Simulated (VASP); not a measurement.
CsH4, 5 atoms in the cell. Symmetry: P6/mmm, No. 191, hexagonal system. The conventional cell has a = 3.559 Å, b = 3.559 Å, c = 5.027 Å, α = 90.00°, β = 90.00°, γ = 120.00°. Cs (site symmetry 6/mmm) has 14 H at 2.51 to 3.08 Å within 3.3 Å. H (site symmetry mmm) has 6 H at 1.78 Å within 2.4 Å. H (site symmetry 6/mmm) has 6 H at 1.78 Å within 2.4 Å. 

| Quantity | Value |
| --- | --- |
| Program | VASP 6.6.1 |
| Task | relaxation of cell and atoms |
| Functional | PBE |
| Potentials or basis | VASP PAW PBE potentials, release 64 (Cs_sv, H) |
| Cutoff | 600 eV |
| k mesh | 12 × 12 × 8 |
| Occupations | gaussian, width 0.1 eV |
| Spin | no spin polarisation |
| Dipole correction | no |
| Further INCAR settings | ALGO = Normal; EDIFF = 1e-06; IBRION = 2; EDIFFG = -0.01; NSW = 100; ISIF = 3 |

Potentials or basis: VASP PAW PBE potentials, release 64 (Cs_sv, H).

Command:

```console
$ cat potpaw_PBE.64/Cs_sv/POTCAR potpaw_PBE.64/H/POTCAR > POTCAR
$ mpirun -np 1 vasp_std > vasp.out
```

Hardware: 1 thread of Intel(R) Xeon(R) 6975P-C (Granite Rapids), with other jobs on the host.

Problem. Estimate the wall time of this run.

Solution. Wall time 75 s on 1 thread of Intel(R) Xeon(R) 6975P-C (Granite Rapids), with other jobs on the host, peak memory 0.23 GiB. Counts: scf iterations 39, k points 95, ion steps 6.
